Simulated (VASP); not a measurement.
# AlNi3 in VASP: single point with r2SCAN

Aim: the single point of AlNi3 with r2SCAN.

All numbers are computed with VASP 6.6.1; they aren't measurements. Logs are shortened: lines on timing, memory, paths and dates and some standing lists are left out, and cuts for length are marked.

## 1. The cell of the first run

The cell holds a slab with vacuum, 12 atoms: a = 4.983 Å, b = 4.983 Å, c = 18.068 Å, α = 90.00°, β = 90.00°, γ = 120.00°.

## 2. Single point, r2SCAN

POSCAR reads:

```
AlNi3
1.0
    4.9829269029      0.0000000289      0.0000000000
   -2.4914634765      4.3153412687      0.0000000000
    0.0000000000      0.0000000000     18.0684968775
Ni Al
9 3
Direct
    0.4997926631      0.5002073369      0.3900530742
    0.4997926631     -0.0004146739      0.3900530742
    0.0004146739      0.5002073369      0.3900530742
    0.1666668527      0.8333331473      0.5000013446
    0.1666668527      0.3333337055      0.5000013446
    0.6666662945      0.8333331473      0.5000013446
    0.8335404772      0.1664595228      0.6099482651
    0.8335404772      0.6670809544      0.6099482651
    0.3329190456      0.1664595228      0.6099482651
    0.0000000000      0.0000000000      0.3857000588
    0.6666666667      0.3333333333      0.5000009752
    0.3333333333      0.6666666667      0.6143019945
```

INCAR.step1 reads:

```
SYSTEM = AlNi3
ALGO = Normal ; DIPOL = 0.5 0.5 0.500
EDIFF = 1E-5 ; ENCUT = 580
GGA = PE ; GGA_COMPAT = .FALSE.
IDIPOL = 3 ; ISMEAR = 1
LASPH = .TRUE. ; LCHARG = .FALSE.
LDIPOL = .TRUE. ; LREAL = .FALSE.
LWAVE = .TRUE. ; NBANDS = 62
NELM = 120 ; NELMDL = -8
PREC = Accurate ; SIGMA = 0.1
```

INCAR.step2 reads:

```
SYSTEM = AlNi3
ALGO = Normal ; DIPOL = 0.5 0.5 0.500
EDIFF = 1E-6 ; ENCUT = 580
GGA_COMPAT = .FALSE. ; IDIPOL = 3
ISIF = 2 ; ISMEAR = 1
ISTART = 1 ; LASPH = .TRUE.
LCHARG = .FALSE. ; LDIPOL = .TRUE.
LMIXTAU = .TRUE. ; LREAL = .FALSE.
LWAVE = .FALSE. ; METAGGA = R2SCAN
NBANDS = 62 ; NELM = 120
PREC = Accurate ; SIGMA = 0.1
```

KPOINTS reads:

```
k-points
0
G
  9 9 1
  0 0 0
```

Potentials or basis: VASP PAW PBE potentials, release 64 (Ni, Al).

Command:

```console
$ cat potpaw_PBE.64/Ni/POTCAR potpaw_PBE.64/Al/POTCAR > POTCAR
$ cp INCAR.step1 INCAR
$ mpirun -np 1 vasp_std > vasp.out
$ cp INCAR.step2 INCAR
$ mpirun -np 1 vasp_std > vasp.out
```

OUTCAR:

```text
SYSTEM = AlNi3
   EDIFF = 1E-6
   ENCUT = 580
   ISIF = 2
   ISMEAR = 1
   ISTART = 1
   LASPH = .TRUE.
   LREAL = .FALSE.
   METAGGA = R2SCAN
   NELM = 120
   PREC = Accurate

 ion  position               nearest neighbor table
   1  0.500  0.500  0.390-   5 2.45   6 2.45  11 2.45   3 2.49   2 2.49  10 2.49  10 2.49   3 2.49
                             2 2.49
   2  0.500  1.000  0.390-   6 2.45   4 2.45  11 2.45   3 2.49   1 2.49  10 2.49  10 2.49   3 2.49
                             1 2.49
   3  0.000  0.500  0.390-   5 2.45   4 2.45  11 2.45   1 2.49   2 2.49  10 2.49  10 2.49   1 2.49
                             2 2.49
   4  0.167  0.833  0.500-   8 2.45   9 2.45   2 2.45   3 2.45   6 2.49   5 2.49  11 2.49  11 2.49
                             6 2.49   5 2.49  12 2.52  10 2.52
   5  0.167  0.333  0.500-   7 2.45   9 2.45   3 2.45   1 2.45   6 2.49   4 2.49  11 2.49  11 2.49
                             6 2.49   4 2.49  12 2.52  10 2.52
   6  0.667  0.833  0.500-   7 2.45   8 2.45   2 2.45   1 2.45   4 2.49   5 2.49  11 2.49  11 2.49
                             4 2.49   5 2.49  12 2.52  10 2.52
   7  0.834  0.166  0.610-   5 2.45   6 2.45  11 2.45   9 2.49   8 2.49  12 2.49  12 2.49   9 2.49
                             8 2.49
   8  0.834  0.667  0.610-   4 2.45   6 2.45  11 2.45   9 2.49   7 2.49  12 2.49  12 2.49   9 2.49
                             7 2.49
   9  0.333  0.166  0.610-   4 2.45   5 2.45  11 2.45   7 2.49   8 2.49  12 2.49  12 2.49   7 2.49
                             8 2.49
  10  0.000  0.000  0.386-   2 2.49   3 2.49   1 2.49   1 2.49   2 2.49   3 2.49   4 2.52   6 2.52
                             5 2.52
  11  0.667  0.333  0.500-   7 2.45   9 2.45   8 2.45   3 2.45   1 2.45   2 2.45   5 2.49   6 2.49
                             4 2.49   4 2.49   5 2.49   6 2.49
  12  0.333  0.667  0.614-   8 2.49   9 2.49   7 2.49   7 2.49   8 2.49   9 2.49   6 2.52   4 2.52
                             5 2.52

  LATTYP: Found a hexagonal cell.
 ALAT       =     4.9829269029
 C/A-ratio  =     3.6260810623

  Lattice vectors:

 A1 = (   4.9829269029,   0.0000000289,   0.0000000000)
 A2 = (  -2.4914634765,   4.3153412687,   0.0000000000)
 A3 = (   0.0000000000,   0.0000000000,  18.0684968775)

Analysis of symmetry for initial positions (statically):
=====================================================================
 Subroutine PRICEL returns:
 Original cell was already a primitive cell.

 Routine SETGRP: Setting up the symmetry group for a
 hexagonal supercell.

 Subroutine GETGRP returns: Found 12 space group operations
 (whereof  6 operations were pure point group operations)
 out of a pool of 24 trial point group operations.

The static configuration has the point symmetry C_3v.
 The point group associated with its full space group is D_3d.

Analysis of symmetry for dynamics (positions and initial velocities):
=====================================================================
 Subroutine PRICEL returns:
 Original cell was already a primitive cell.

 Routine SETGRP: Setting up the symmetry group for a
 hexagonal supercell.

 Subroutine GETGRP returns: Found 12 space group operations
 (whereof  6 operations were pure point group operations)
 out of a pool of 24 trial point group operations.

The dynamic configuration has the point symmetry C_3v.
 The point group associated with its full space group is D_3d.

 Subroutine INISYM returns: Found 12 space group operations
 (whereof  6 operations are pure point group operations),
 and found     1 'primitive' translations

----------------------------------------------------------------------------------------

                                     Primitive cell

  volume of cell :     388.5274

  direct lattice vectors                    reciprocal lattice vectors
     4.982926903  0.000000029  0.000000000     0.200685263  0.115865692  0.000000000
    -2.491463476  4.315341269  0.000000000    -0.000000001  0.231731382  0.000000000
     0.000000000  0.000000000 18.068496877     0.000000000  0.000000000  0.055344947

  length of vectors
     4.982926903  4.982926903 18.068496877     0.231731382  0.231731382  0.055344947

  position of ions in fractional coordinates (direct lattice)
     0.499792663  0.500207337  0.390053074
     0.499792663  0.999585326  0.390053074
     0.000414674  0.500207337  0.390053074
     0.166666853  0.833333147  0.500001345
     0.166666853  0.333333706  0.500001345
     0.666666294  0.833333147  0.500001345
     0.833540477  0.166459523  0.609948265
     0.833540477  0.667080954  0.609948265
     0.332919046  0.166459523  0.609948265
     0.000000000  0.000000000  0.385700059
     0.666666667  0.333333333  0.500000975
     0.333333333  0.666666667  0.614301995

  ion indices of the primitive-cell ions
   primitive index   ion index
                 1           1
                 2           2
                 3           3
                 4           4
                 5           5
                 6           6
                 7           7
                 8           8
                 9           9
                10          10
                11          11
                12          12

----------------------------------------------------------------------------------------

 KPOINTS: k-points

Automatic generation of k-mesh.
 Grid dimensions read from file:
 generate k-points for:    9    9    1

 Generating k-lattice:

  Cartesian coordinates                     Fractional coordinates (reciprocal lattice)
     0.022298363  0.012873966  0.000000000     0.111111111 -0.000000000  0.000000000
    -0.000000000  0.025747931  0.000000000     0.000000000  0.111111111  0.000000000
     0.000000000  0.000000000  0.055344947     0.000000000  0.000000000  1.000000000

  Length of vectors
     0.025747931  0.025747931  0.055344947

  Shift w.r.t. Gamma in fractional coordinates (k-lattice)
     0.000000000  0.000000000  0.000000000

 Subroutine IBZKPT returns following result:
 ===========================================

 Found     12 irreducible k-points:

 Following reciprocal coordinates:
            Coordinates               Weight
  0.000000  0.000000  0.000000      1.000000
  0.111111  0.000000  0.000000      6.000000
  0.222222  0.000000  0.000000      6.000000
  0.333333 -0.000000  0.000000      6.000000
  0.444444  0.000000  0.000000      6.000000
  0.111111  0.111111  0.000000      6.000000
  0.222222  0.111111  0.000000     12.000000
  0.333333  0.111111  0.000000     12.000000
  0.444444  0.111111  0.000000      6.000000
  0.222222  0.222222  0.000000      6.000000
  0.333333  0.222222  0.000000     12.000000
  0.333333  0.333333  0.000000      2.000000
   k-points           NKPTS =     12   k-points in BZ     NKDIM =     12   number of bands    NBANDS=     62
   number of dos      NEDOS =    301   number of ions     NIONS =     12
   total plane-waves  NPLWV = 230400
   dimension x,y,z NGX =    40 NGY =   40 NGZ =  144
   dimension x,y,z NGXF=    80 NGYF=   80 NGZF=  288
   ions per type =               9   3
   NGX,Y,Z   is equivalent  to a cutoff of  13.35, 13.35, 13.25 a.u.
   NGXF,Y,Z  is equivalent  to a cutoff of  26.69, 26.69, 26.50 a.u.
 SYSTEM =  AlNi3
   PREC   = accura    normal or accurate (medium, high low for compatibility)
   ISTART =      1    job   : 0-new  1-cont  2-samecut
   ICHARG =      0    charge: 1-file 2-atom 10-const
   ISPIN  =      1    spin polarized calculation?
   LNONCOLLINEAR =      F non collinear calculations
   LSORBIT =      F    spin-orbit coupling
   LASPH  =      T    aspherical Exc in radial PAW
   ENCUT  =  580.0 eV  42.63 Ry    6.53 a.u.   9.78  9.78 35.48*2*pi/ulx,y,z
   NELM   =    120;   NELMIN=  2; NELMDL=  0     # of ELM steps
   EDIFF  = 0.1E-05   stopping-criterion for ELM
   LREAL  =      F    real-space projection
   EDIFFG = 0.1E-04   stopping-criterion for IOM
   NSW    =      0    number of steps for IOM
   IBRION =     -1    ionic relax: 0-MD 1-quasi-New 2-CG
   NFREE  =      0    steps in history (QN), initial steepest desc. (CG)
   ISIF   =      2    stress and relaxation
   ISYM   =      2    0-nonsym 1-usesym 2-fastsym
   POTIM  = 0.5000    time-step for ionic-motion
   TEBEG  =    0.0;   TEEND  =   0.0 temperature during run
   PSTRESS=    0.0 pullay stress
   NELECT =      99.0000    total number of electrons
   NUPDOWN=      -1.0000    fix difference up-down
   EMIN   =  10.00;   EMAX   =-10.00  energy-range for DOS
   EFERMI =   0.00;   METHOD = LEGACY
   ISMEAR =     1;   SIGMA  =   0.10  broadening in eV -4-tet -1-fermi 0-gaus
   EFERMI_NEDOS =   21; number of points for ismear=-14 and -15
   IALGO  =     38    algorithm
   IMIX   =      4    mixing-type and parameters
     AMIX     =   0.40;   BMIX     =  1.00
     AMIX_MAG =   1.60;   BMIX_MAG =  1.00
  volume/ion in A,a.u.               =      32.38       218.49
  Fermi-wavevector in a.u.,A,eV,Ry     =   1.037877  1.961304 14.656049  1.077189
  Thomas-Fermi vector in A             =   2.172335
   LORBIT       =      0    0 simple, 1 ext, 2 COOP (PROOUT), +10 PAW based schemes
   METAGGA = R2SCAN    functional components
   LHFCALC =     F    Hartree Fock is set to
   AEXX    =    0.0000 exact exchange contribution
   IVDW    =     0    specifies the selected vdW correction
   LEPSILON=     F    determine dielectric tensor
   LRPA    =     F    only Hartree local field effects (RPA)
 non-spin polarized calculation
 Methfessel and Paxton  Order N= 1 SIGMA  =   0.10
  energy-cutoff  :      580.00
  volume of cell :      388.53
 maximum number of plane-waves:     12354
 NGX is ok and might be reduce to    40
   NGX = 19   NGY = 19   NGZ = 71

 number of electron      99.0000009 magnetization

 dipolmoment           0.000000      0.000000      0.000078 electrons x Angstroem

 Free energy of the ion-electron system (eV)
  ---------------------------------------------------
  ext. energy  EPLUGINS =         0.00000000
  ---------------------------------------------------
  free energy    TOTEN  =      -127.03215395 eV

  energy without entropy =     -127.03250907  energy(sigma->0) =     -127.03227232

 E-fermi :   0.1483     XC(G=0):  -5.6377

 val. band max:        0.1166981726   @ k =   0.2222   0.2222   0.0000
 cond. band min:       0.1622882576   @ k =   0.2222   0.0000   0.0000
 fundamental gap:      0.0455900851
 Fermi energy:         0.1483495666

 k-point     1 :       0.0000    0.0000    0.0000
  band No.  band energies     occupation
      1      -9.7240      2.00000
      2      -7.5691      2.00000
      3      -5.7311      2.00000
      4      -4.2900      2.00000
      5      -4.1144      2.00000
      6      -3.8390      2.00000
[... 53 lines left out ...]
     60       4.9102      0.00000
     61       5.2060      0.00000

 k-point     2 :       0.1111    0.0000    0.0000
  band No.  band energies     occupation
      1      -9.6187      2.00000
      2      -7.4732      2.00000
      3      -5.7015      2.00000
      4      -4.3621      2.00000
      5      -4.1238      2.00000
      6      -4.0658      2.00000
[... 629 lines left out ...]
     60       4.6679      0.00000
     61       5.5610      0.00000

 k-point    12 :       0.3333    0.3333    0.0000
  band No.  band energies     occupation
      1      -7.4075      2.00000
      2      -6.9620      2.00000
      3      -6.9619      2.00000
      4      -5.0738      2.00000
      5      -4.9848      2.00000
      6      -4.9847      2.00000
[... 53 lines left out ...]
     60       4.4021      0.00000
     61       4.6786      0.00000
 [bands above 61 left out]

------------------------ aborting loop because EDIFF is reached ----------------------------------------

 vacuum level on the upper side and lower side of the slab       (xc-potential included)        -0.075        -0.074

  FORCE on cell =-STRESS in cart. coord.  units (eV):
  Direction    XX          YY          ZZ          XY          YZ          ZX
  --------------------------------------------------------------------------------------
  -------------------------------------------------------------------------------------
  Total       -6.2582032     -6.2582032     -0.1179452      0.0000000      0.0000000     -0.0000000
  in kB      -25.8070611    -25.8070611     -0.4863726      0.0000000      0.0000000     -0.0000000
  external PRESSURE =     -17.3668316 kB  Pullay stress =       0.0000000 kB

 VOLUME and BASIS-vectors are now :
 -----------------------------------------------------------------------------
  energy-cutoff  :      580.00
  volume of cell :      388.53
      direct lattice vectors                 reciprocal lattice vectors
     4.982926903  0.000000029  0.000000000     0.200685263  0.115865692  0.000000000
    -2.491463476  4.315341269  0.000000000    -0.000000001  0.231731382  0.000000000
     0.000000000  0.000000000 18.068496877     0.000000000  0.000000000  0.055344947

 POSITION                                       TOTAL-FORCE (eV/Angst)
 -----------------------------------------------------------------------------------
      1.24418      2.15857      7.04767        -0.001030      0.000595     -0.004817
     -0.00000      4.31355      7.04767         0.000000     -0.001190     -0.004817
     -1.24418      2.15857      7.04767         0.001030      0.000595     -0.004817
     -1.24573      3.59612      9.03427         0.000000      0.000000     -0.000000
     -0.00000      1.43845      9.03427         0.000000     -0.000000     -0.000000
      1.24573      3.59612      9.03427         0.000000     -0.000000     -0.000000
      3.73874      0.71833     11.02085         0.001030     -0.000595      0.004817
      2.49146      2.87868     11.02085        -0.000000      0.001190      0.004817
      1.24418      0.71833     11.02085        -0.001030     -0.000595      0.004817
      0.00000      0.00000      6.96902         0.000000     -0.000000      0.039229
      2.49146      1.43845      9.03427         0.000000      0.000000     -0.000000
     -0.00000      2.87689     11.09951         0.000000      0.000000     -0.039229
 -----------------------------------------------------------------------------------
    total drift:                               -0.000000      0.000000      0.010237

  FREE ENERGIE OF THE ION-ELECTRON SYSTEM (eV)
  ---------------------------------------------------
  free  energy   TOTEN  =      -127.0321539456 eV

  energy  without entropy=     -127.0325090681  energy(sigma->0) =     -127.03227232

 vacuum level on the upper side and lower side of the slab         4.943         4.945
```

Wall time 1.6 h (1 thread of AMD EPYC 7R13, shared host); peak memory 0.69 GiB.

Results:

```yaml
Free_energy: -127.0322 eV
Largest_force: 0.039 eV/Å
Band_gap_on_the_k_mesh: zero (an odd number of electrons rules out a gap without spin polarisation)
```

Forces in eV/Å, atoms in the order of the input:
```
Ni  -0.001  0.001 -0.005
Ni   0.000 -0.001 -0.005
Ni   0.001  0.001 -0.005
Ni   0.000  0.000  0.000
Ni   0.000  0.000  0.000
Ni   0.000  0.000  0.000
Ni   0.001 -0.001  0.005
Ni   0.000  0.001  0.005
Ni  -0.001 -0.001  0.005
Al   0.000  0.000  0.039
Al   0.000  0.000  0.000
Al   0.000  0.000 -0.039
```

Levels at points of the mesh, in eV from the Fermi level:
| k point | band 45 | band 46 | band 47 | band 48 | band 49 | band 50 | band 51 | band 52 | band 53 | band 54 |
| --- | --- | --- | --- | --- | --- | --- | --- | --- | --- | --- |
| (0.00, 0.00, 0.00) | -0.48 | -0.14 | -0.03 | -0.03 | 0.04 | 0.20 | 0.24 | 0.40 | 1.20 | 1.20 |

Caveat: the PAW data sets were made with another functional, which shifts forces and pressure a little. Spin polarisation is off, so any magnetic state and its effect on volume and gap are missing.
